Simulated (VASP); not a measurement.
# RaCl2: single point with PBEsol

RaCl2:

```
Ra Cl
1.0
     0.00000    4.16097    4.16097
     4.16097    0.00000    4.16097
     4.16097    4.16097    0.00000
Ra Cl
1 2
Direct
  0.00000 0.00000 0.00000
  0.25000 0.25000 0.25000
  0.75000 0.75000 0.75000
```

```
Program                : VASP 6.6.1
Task                   : single point
Functional             : PBEsol
Potentials or basis    : VASP PAW PBE potentials, release 64 (Ra_sv, Cl)
Cutoff                 : 500 eV
k mesh                 : 4 × 4 × 4
Occupations            : gaussian, width 0.05 eV
Spin                   : no spin polarisation
Dipole correction      : no
Further INCAR settings : ALGO = Normal; EDIFF = 1e-06; NBANDS = 19
```

| Quantity | Value |
| --- | --- |
| Pressure | -4.8 GPa |
| Band gap on the k mesh | 4.06 eV (least direct gap 4.14 eV) |

Levels at points of the mesh, in eV from the valence-band top:
```csv
k point,band 8,band 9,band 10,band 11,band 12,band 13,band 14,band 15,band 16,band 17
"(0.00, 0.00, 0.00)",-0.91,-0.91,-0.09,-0.09,-0.09,4.06,6.02,6.02,7.79,7.79
"(0.50, 0.00, 0.00)",-0.63,-0.63,-0.47,-0.35,-0.35,5.93,6.33,6.33,6.88,7.02
"(0.50, 0.50, 0.00)",-0.68,-0.68,-0.14,-0.14,0.00,5.51,6.08,6.96,7.15,7.29
```

Run time: 80 s on 1 thread of Intel Xeon 8259CL, with other jobs on the host, peak memory 0.32 GiB.

Caveat: the cell stands under tension; the PAW data sets were made with another functional, which shifts forces and pressure a little; spin-orbit coupling is left out, which moves the levels of the heavy elements. A k mesh can miss the band edges.
